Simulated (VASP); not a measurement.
A run of VASP 6.6.1 is set up as follows.

The input INCAR:

```
  PREC = Accurate
  ENCUT = 600
  EDIFF = 1E-6
  ISMEAR = 1
  SIGMA = 0.1
  LREAL = False
  LASPH = True
  NELM = 200
  ALGO = Normal
  ISIF = 2
  LWAVE = False
  LCHARG = False
  ISPIN = 2
  MAGMOM = 0.5 0 0
  LORBIT = 11
  LMAXMIX = 6
  GGA = PE
  NBANDS = 24
  GGA_COMPAT = False
```

File KPOINTS:

```
Automatic mesh
0
Gamma
  9 9 9
```

Contents of POSCAR:

```
PmO2
1.0
    0.0000000000      2.6750000000      2.6750000000
    2.6750000000      0.0000000000      2.6750000000
    2.6750000000      2.6750000000      0.0000000000
Pm O
1 2
Direct
    0.0000000000      0.0000000000      0.0000000000
    0.2500000000      0.2500000000      0.2500000000
    0.7500000000      0.7500000000      0.7500000000
```

Potentials or basis: VASP PAW PBE potentials, release 64 (Pm, O).

Run with:

```bash
$ cat potpaw_PBE.64/Pm/POTCAR potpaw_PBE.64/O/POTCAR > POTCAR
$ mpirun -np 1 vasp_std > vasp.out
```

(1) Predict the site moments.

(2) What does it give for the band gap on the k mesh?

Answers

(1) Pm +3.50; O -0.26 μB.

(2) 0.27 eV (least direct gap 0.33 eV).

Caveat: the magnetic or orbital state may not be the lowest; spin-orbit coupling is left out, which moves the levels of the heavy elements; an odd mesh through Γ misses points on the zone boundary, where band edges can lie; semilocal functionals describe open f shells poorly, which spoils levels, moments and volumes.

The PBE single point behind this (3 atoms in its input) needed 4.4 min of wall time on one MPI rank of AMD EPYC 7R43 (Zen 3). The host was shared with other jobs.
